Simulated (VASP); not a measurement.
# S (Fd-3m) in VASP: notebook, part 2 of 3

VASP 6.6.1.

### Step 3. Electric field gradients, PBEsol

INCAR reads:

```
PREC = Accurate
ENCUT = 520
EDIFF = 1E-8
ISMEAR = -1
SIGMA = 0.05
LREAL = F
LASPH = T
NELM = 80
ALGO = Normal
ISIF = 2
LWAVE = F
LCHARG = F
GGA = PS
LEFG = T
NBANDS = 13
```

KPOINTS reads:

```
Automatic mesh
0
Gamma
  12 12 12
```

POSCAR reads:

```
S
1.0
    0.0000000000      2.8960981135      2.8960981135
    2.8960981135      0.0000000000      2.8960981135
    2.8960981135      2.8960981135      0.0000000000
S
2
Direct
    0.0000000000      0.0000000000      0.0000000000
    0.2500000000      0.2500000000      0.2500000000
```

Potentials or basis: VASP PAW PBE potentials, release 64 (S).

Run with:

```
> cat potpaw_PBE.64/S/POTCAR > POTCAR
> mpirun -np 1 vasp_std > vasp.out
```

OUTCAR:

```text
PREC = Accurate
   ENCUT = 520
   EDIFF = 1E-8
   ISMEAR = -1
   LREAL = F
   LASPH = T
   NELM = 80
   ISIF = 2
   GGA = PS

 ion  position               nearest neighbor table
   1  0.000  0.000  0.000-   2 2.51   2 2.51   2 2.51   2 2.51
   2  0.250  0.250  0.250-   1 2.51   1 2.51   1 2.51   1 2.51

  LATTYP: Found a face centered cubic cell.
 ALAT       =     5.7921962270

  Lattice vectors:

 A1 = (   0.0000000000,   2.8960981135,   2.8960981135)
 A2 = (   2.8960981135,   0.0000000000,   2.8960981135)
 A3 = (   2.8960981135,   2.8960981135,   0.0000000000)

Analysis of symmetry for initial positions (statically):
=====================================================================
 Subroutine PRICEL returns:
 Original cell was already a primitive cell.

 Routine SETGRP: Setting up the symmetry group for a
 face centered cubic supercell.

 Subroutine GETGRP returns: Found 48 space group operations
 (whereof 24 operations were pure point group operations)
 out of a pool of 48 trial point group operations.

The static configuration has the point symmetry T_d .
 The point group associated with its full space group is O_h .

Analysis of symmetry for dynamics (positions and initial velocities):
=====================================================================
 Subroutine PRICEL returns:
 Original cell was already a primitive cell.

 Routine SETGRP: Setting up the symmetry group for a
 face centered cubic supercell.

 Subroutine GETGRP returns: Found 48 space group operations
 (whereof 24 operations were pure point group operations)
 out of a pool of 48 trial point group operations.

The dynamic configuration has the point symmetry T_d .
 The point group associated with its full space group is O_h .

 Subroutine INISYM returns: Found 48 space group operations
 (whereof 24 operations are pure point group operations),
 and found     1 'primitive' translations

----------------------------------------------------------------------------------------

                                     Primitive cell

  volume of cell :      48.5814

  direct lattice vectors                    reciprocal lattice vectors
     0.000000000  2.896098113  2.896098113    -0.172646085  0.172646085  0.172646085
     2.896098113  0.000000000  2.896098113     0.172646085 -0.172646085  0.172646085
     2.896098113  2.896098113  0.000000000     0.172646085  0.172646085 -0.172646085

  length of vectors
     4.095701230  4.095701230  4.095701230     0.299031790  0.299031790  0.299031790

  position of ions in fractional coordinates (direct lattice)
     0.000000000  0.000000000  0.000000000
     0.250000000  0.250000000  0.250000000

  ion indices of the primitive-cell ions
   primitive index   ion index
                 1           1
                 2           2

----------------------------------------------------------------------------------------

 KPOINTS: Automatic mesh

Automatic generation of k-mesh.
[... 83 lines left out ...]
   IALGO  =     38    algorithm
   IMIX   =      4    mixing-type and parameters
     AMIX     =   0.40;   BMIX     =  1.00
     AMIX_MAG =   1.60;   BMIX_MAG =  1.00
  volume/ion in A,a.u.               =      24.29       163.92
  Fermi-wavevector in a.u.,A,eV,Ry     =   1.027177  1.941083 14.355408  1.055093
  Thomas-Fermi vector in A             =   2.161108
   LORBIT       =      0    0 simple, 1 ext, 2 COOP (PROOUT), +10 PAW based schemes
   GGA     = PS    functional components
   LHFCALC =     F    Hartree Fock is set to
   AEXX    =    0.0000 exact exchange contribution
   IVDW    =     0    specifies the selected vdW correction
   LEPSILON=     F    determine dielectric tensor
   LRPA    =     F    only Hartree local field effects (RPA)
 non-spin polarized calculation
  energy-cutoff  :      520.00
  volume of cell :       48.58
 maximum number of plane-waves:      1323
   NGX = 15   NGY = 15   NGZ = 15

 number of electron      11.9999997 magnetization

 Free energy of the ion-electron system (eV)
  ---------------------------------------------------
  ext. energy  EPLUGINS =         0.00000000
  ---------------------------------------------------
  free energy    TOTEN  =        -6.90618035 eV

  energy without entropy =       -6.88941824  energy(sigma->0) =       -6.89779930

 E-fermi :   3.3474     XC(G=0):  -8.9069

 val. band max:        3.3240114917   @ k =   0.1667   0.1667   0.0000
 cond. band min:       3.3508805830   @ k =  -0.3333   0.3333   0.0000
 fundamental gap:      0.0268690913
 Fermi energy:         3.3474160037

 k-point     1 :       0.0000    0.0000    0.0000
  band No.  band energies     occupation
      1     -12.3531      2.00000
      2      -5.6958      2.00000
      3      -0.4675      2.00000
      4      -0.4675      2.00000
      5      -0.4675      2.00000
      6       2.4327      2.00000
      7       2.4327      2.00000
      8       2.4327      2.00000
      9       8.7001      0.00000
     10      11.1792      0.00000
     11      11.1792      0.00000
     12      13.7890      0.00000
     13      13.7890      0.00000
[... 354 lines left out ...]
  band No.  band energies     occupation
      1     -10.9266      2.00000
      2      -8.6124      2.00000
      3      -2.2557      2.00000
      4      -1.4049      2.00000
      5       0.3787      2.00000
      6       3.4734      0.14885
      7       3.9826      0.00001
      8       5.0667      0.00000
      9       9.6699      0.00000
     10      11.1527      0.00000
     11      11.2313      0.00000
     12      13.2044      0.00000
     13      14.5877      0.00000

 [... further k-points ...]

------------------------ aborting loop because EDIFF is reached ----------------------------------------

  FORCE on cell =-STRESS in cart. coord.  units (eV):
  Direction    XX          YY          ZZ          XY          YZ          ZX
  --------------------------------------------------------------------------------------
  -------------------------------------------------------------------------------------
  Total       -0.7605442     -0.7605442     -0.7605442      0.0000000      0.0000000     -0.0000000
  in kB      -25.0821771    -25.0821771    -25.0821771      0.0000000      0.0000000     -0.0000000
  external PRESSURE =     -25.0821771 kB  Pullay stress =       0.0000000 kB

 VOLUME and BASIS-vectors are now :
 -----------------------------------------------------------------------------
  energy-cutoff  :      520.00
  volume of cell :       48.58
      direct lattice vectors                 reciprocal lattice vectors
     0.000000000  2.896098113  2.896098113    -0.172646085  0.172646085  0.172646085
     2.896098113  0.000000000  2.896098113     0.172646085 -0.172646085  0.172646085
     2.896098113  2.896098113  0.000000000     0.172646085  0.172646085 -0.172646085

 POSITION                                       TOTAL-FORCE (eV/Angst)
 -----------------------------------------------------------------------------------
      0.00000      0.00000      0.00000        -0.000000     -0.000000     -0.000000
      1.44805      1.44805      1.44805         0.000000      0.000000      0.000000
 -----------------------------------------------------------------------------------
    total drift:                                0.000000     -0.000000      0.000000

  FREE ENERGIE OF THE ION-ELECTRON SYSTEM (eV)
  ---------------------------------------------------
  free  energy   TOTEN  =        -6.9061803536 eV

  energy  without entropy=       -6.8894182396  energy(sigma->0) =       -6.89779930

 Electric field gradients (V/A^2)
---------------------------------------------------------------------
 ion       V_xx      V_yy      V_zz      V_xy      V_xz      V_yz
---------------------------------------------------------------------
   1      -0.000    -0.000     0.000    -0.000    -0.000    -0.000
   2      -0.000    -0.000     0.000    -0.000    -0.000    -0.000
---------------------------------------------------------------------

 Electric field gradients after diagonalization (V/A^2)
 (convention: |V_zz| > |V_xx| > |V_yy|)
----------------------------------------------------------------------
 ion       V_xx      V_yy      V_zz     asymmetry (V_yy - V_xx)/ V_zz
----------------------------------------------------------------------
   1       0.000     0.000    -0.000       0.000
   2       0.000     0.000    -0.000       0.000
----------------------------------------------------------------------

           NMR quadrupolar parameters

 Cq : quadrupolar parameter    Cq=e*Q*V_zz/h
 eta: asymmetry parameters     (V_yy - V_xx)/ V_zz
 Q  : nuclear electric quadrupole moment in mb (millibarn)
----------------------------------------------------------------------
 ion       Cq(MHz)       eta       Q (mb)
----------------------------------------------------------------------
   1      -0.000       0.000       1.000
   2      -0.000       0.000       1.000
----------------------------------------------------------------------
```

Run time: 53 s. Hardware: 1 thread of AMD EPYC 7R13, shared host; peak memory 0.15 GiB.

What came out:

| Quantity | Value |
| --- | --- |
| Free energy | -6.9062 eV |
| Pressure | -2.5 GPa |
| Band gap on the k mesh | zero (bands 6 and 7 overlap by 1.15 eV) |
| Largest electric field gradient by atom | zero within the noise of the run |

Levels at points of the mesh, in eV from the Fermi level:
```csv
k point,band 3,band 4,band 5,band 6,band 7,band 8,band 9,band 10
"(0.00, 0.00, 0.00)",-3.81,-3.81,-3.81,-0.91,-0.91,-0.91,5.35,7.83
"(0.50, 0.00, 0.00)",-4.58,-4.58,-4.25,0.24,0.24,1.98,7.36,8.02
"(0.50, 0.50, 0.00)",-5.44,-5.44,-2.00,-2.00,2.31,2.31,6.66,6.66
```

Caveat: the PAW data sets were made with another functional, which shifts forces and pressure a little.

### Step 4. Electric field gradients, PBE (23.32 Å³/atom)

This run uses another cell than the first one, of 23.32 Å³/atom.

INCAR reads:

```
SYSTEM = S
ALGO = Normal ; EDIFF = 1E-8
ENCUT = 520 ; GGA = PE
ISIF = 2 ; ISMEAR = -1
LASPH = .TRUE. ; LCHARG = .FALSE.
LEFG = .TRUE. ; LREAL = .FALSE.
LWAVE = .FALSE. ; NBANDS = 13
NELM = 100 ; PREC = Accurate
SIGMA = 0.05
```

KPOINTS reads:

```
k-points
0
G
  12 12 12
  0 0 0
```

POSCAR reads:

```
S
1.0
    0.0000000000      2.8569568543      2.8569568543
    2.8569568543      0.0000000000      2.8569568543
    2.8569568543      2.8569568543      0.0000000000
S
2
Direct
    0.0000000000      0.0000000000      0.0000000000
    0.2500000000      0.2500000000      0.2500000000
```

Potentials or basis: VASP PAW PBE potentials, release 64 (S).

Run with:

```
> cat potpaw_PBE.64/S/POTCAR > POTCAR
> mpirun -np 1 vasp_std > vasp.out
```

OUTCAR:

```text
SYSTEM = S
   EDIFF = 1E-8
   ENCUT = 520
   GGA = PE
   ISIF = 2
   ISMEAR = -1
   LASPH = .TRUE.
   LREAL = .FALSE.
   NELM = 100
   PREC = Accurate

 ion  position               nearest neighbor table
   1  0.000  0.000  0.000-   2 2.47   2 2.47   2 2.47   2 2.47
   2  0.250  0.250  0.250-   1 2.47   1 2.47   1 2.47   1 2.47

  LATTYP: Found a face centered cubic cell.
 ALAT       =     5.7139137086

  Lattice vectors:

 A1 = (   0.0000000000,   2.8569568543,   2.8569568543)
 A2 = (   2.8569568543,   0.0000000000,   2.8569568543)
 A3 = (   2.8569568543,   2.8569568543,   0.0000000000)

Analysis of symmetry for initial positions (statically):
=====================================================================
 Subroutine PRICEL returns:
 Original cell was already a primitive cell.

 Routine SETGRP: Setting up the symmetry group for a
 face centered cubic supercell.

 Subroutine GETGRP returns: Found 48 space group operations
 (whereof 24 operations were pure point group operations)
 out of a pool of 48 trial point group operations.

The static configuration has the point symmetry T_d .
 The point group associated with its full space group is O_h .

Analysis of symmetry for dynamics (positions and initial velocities):
=====================================================================
 Subroutine PRICEL returns:
 Original cell was already a primitive cell.

 Routine SETGRP: Setting up the symmetry group for a
 face centered cubic supercell.

 Subroutine GETGRP returns: Found 48 space group operations
 (whereof 24 operations were pure point group operations)
 out of a pool of 48 trial point group operations.

The dynamic configuration has the point symmetry T_d .
 The point group associated with its full space group is O_h .

 Subroutine INISYM returns: Found 48 space group operations
 (whereof 24 operations are pure point group operations),
 and found     1 'primitive' translations

----------------------------------------------------------------------------------------

                                     Primitive cell

  volume of cell :      46.6381

  direct lattice vectors                    reciprocal lattice vectors
     0.000000000  2.856956854  2.856956854    -0.175011393  0.175011393  0.175011393
     2.856956854  0.000000000  2.856956854     0.175011393 -0.175011393  0.175011393
     2.856956854  2.856956854  0.000000000     0.175011393  0.175011393 -0.175011393

  length of vectors
     4.040347130  4.040347130  4.040347130     0.303128625  0.303128625  0.303128625

  position of ions in fractional coordinates (direct lattice)
     0.000000000  0.000000000  0.000000000
     0.250000000  0.250000000  0.250000000

  ion indices of the primitive-cell ions
   primitive index   ion index
                 1           1
                 2           2

----------------------------------------------------------------------------------------

 KPOINTS: k-points

Automatic generation of k-mesh.
 Grid dimensions read from file:
 generate k-points for:   12   12   12

[... 82 lines left out ...]
     AMIX     =   0.40;   BMIX     =  1.00
     AMIX_MAG =   1.60;   BMIX_MAG =  1.00
  volume/ion in A,a.u.               =      23.32       157.36
  Fermi-wavevector in a.u.,A,eV,Ry     =   1.041250  1.967677 14.751450  1.084201
  Thomas-Fermi vector in A             =   2.175862
   LORBIT       =      0    0 simple, 1 ext, 2 COOP (PROOUT), +10 PAW based schemes
   GGA     = PE    functional components
   LHFCALC =     F    Hartree Fock is set to
   AEXX    =    0.0000 exact exchange contribution
   IVDW    =     0    specifies the selected vdW correction
   LEPSILON=     F    determine dielectric tensor
   LRPA    =     F    only Hartree local field effects (RPA)
 non-spin polarized calculation
  energy-cutoff  :      520.00
  volume of cell :       46.64
 maximum number of plane-waves:      1283
   NGX = 15   NGY = 15   NGZ = 15

 number of electron      12.0000002 magnetization

 Free energy of the ion-electron system (eV)
  ---------------------------------------------------
  ext. energy  EPLUGINS =         0.00000000
  ---------------------------------------------------
  free energy    TOTEN  =        -6.24264458 eV

  energy without entropy =       -6.22511059  energy(sigma->0) =       -6.23387758

 E-fermi :   3.8570     XC(G=0):  -8.8757

 val. band max:        3.8499630445   @ k =   0.3333   0.0000   0.0000
 cond. band min:       3.8836846054   @ k =  -0.2500   0.1667   0.0000
 fundamental gap:      0.0337215609
 Fermi energy:         3.8569640297

 k-point     1 :       0.0000    0.0000    0.0000
  band No.  band energies     occupation
      1     -12.1790      2.00000
      2      -5.0877      2.00000
      3      -0.1256      2.00000
      4      -0.1256      2.00000
      5      -0.1256      2.00000
      6       2.8718      2.00000
      7       2.8718      2.00000
      8       2.8718      2.00000
      9       9.4878      0.00000
     10      11.6386      0.00000
     11      11.6386      0.00000
     12      14.4319      0.00000
     13      14.4319      0.00000
[... 354 lines left out ...]
  band No.  band energies     occupation
      1     -10.6828      2.00000
      2      -8.2571      2.00000
      3      -1.9698      2.00000
      4      -1.0992      2.00000
      5       0.8359      2.00000
      6       3.9893      0.13234
      7       4.4951      0.00001
      8       5.6859      0.00000
      9      10.2562      0.00000
     10      11.6796      0.00000
     11      11.9484      0.00000
     12      13.9156      0.00000
     13      15.1704      0.00000

 [... further k-points ...]

------------------------ aborting loop because EDIFF is reached ----------------------------------------

  FORCE on cell =-STRESS in cart. coord.  units (eV):
  Direction    XX          YY          ZZ          XY          YZ          ZX
  --------------------------------------------------------------------------------------
  -------------------------------------------------------------------------------------
  Total        0.5321340      0.5321340      0.5321340     -0.0000000     -0.0000000     -0.0000000
  in kB       18.2806055     18.2806055     18.2806055     -0.0000000     -0.0000000     -0.0000000
  external PRESSURE =      18.2806055 kB  Pullay stress =       0.0000000 kB

 VOLUME and BASIS-vectors are now :
 -----------------------------------------------------------------------------
  energy-cutoff  :      520.00
  volume of cell :       46.64
      direct lattice vectors                 reciprocal lattice vectors
     0.000000000  2.856956854  2.856956854    -0.175011393  0.175011393  0.175011393
     2.856956854  0.000000000  2.856956854     0.175011393 -0.175011393  0.175011393
     2.856956854  2.856956854  0.000000000     0.175011393  0.175011393 -0.175011393

 POSITION                                       TOTAL-FORCE (eV/Angst)
 -----------------------------------------------------------------------------------
      0.00000      0.00000      0.00000         0.000000      0.000000      0.000000
      1.42848      1.42848      1.42848        -0.000000     -0.000000     -0.000000
 -----------------------------------------------------------------------------------
    total drift:                                0.000000     -0.000000      0.000000

  FREE ENERGIE OF THE ION-ELECTRON SYSTEM (eV)
  ---------------------------------------------------
  free  energy   TOTEN  =        -6.2426445765 eV

  energy  without entropy=       -6.2251105860  energy(sigma->0) =       -6.23387758

 Electric field gradients (V/A^2)
---------------------------------------------------------------------
 ion       V_xx      V_yy      V_zz      V_xy      V_xz      V_yz
---------------------------------------------------------------------
   1       0.000    -0.000    -0.000    -0.000    -0.000    -0.000
   2       0.000    -0.000    -0.000    -0.000    -0.000    -0.000
---------------------------------------------------------------------

 Electric field gradients after diagonalization (V/A^2)
 (convention: |V_zz| > |V_xx| > |V_yy|)
----------------------------------------------------------------------
 ion       V_xx      V_yy      V_zz     asymmetry (V_yy - V_xx)/ V_zz
----------------------------------------------------------------------
   1       0.000     0.000    -0.001       0.000
   2       0.000     0.000    -0.001       0.000
----------------------------------------------------------------------

           NMR quadrupolar parameters

 Cq : quadrupolar parameter    Cq=e*Q*V_zz/h
 eta: asymmetry parameters     (V_yy - V_xx)/ V_zz
 Q  : nuclear electric quadrupole moment in mb (millibarn)
----------------------------------------------------------------------
 ion       Cq(MHz)       eta       Q (mb)
----------------------------------------------------------------------
   1      -0.000       0.000       1.000
   2      -0.000       0.000       1.000
----------------------------------------------------------------------
```

stdout:

```text
POSCAR found type information on POSCAR S
 POSCAR found :  1 types and       2 ions
 scaLAPACK will be used
 LDA part: xc-table for (Slater+PW92), standard interpolation
 POSCAR, INCAR and KPOINTS ok, starting setup
 FFT: planning ... GRIDC
 FFT: planning ... GRID_SOFT
 FFT: planning ... GRID
 WAVECAR not read
 entering main loop
ion   1

ion   2
```

It took 38 s on 1 thread of Intel Xeon 8259CL, shared host; peak memory 0.18 GiB.

Results:

```yaml
Free_energy: -6.2426 eV
Pressure: 1.8 GPa
Band_gap_on_the_k_mesh: zero (bands 6 and 7 overlap by 1.23 eV)
Largest_electric_field_gradient_by_atom: zero within the noise of the run
```

(Part 2 of 3 ends here.)
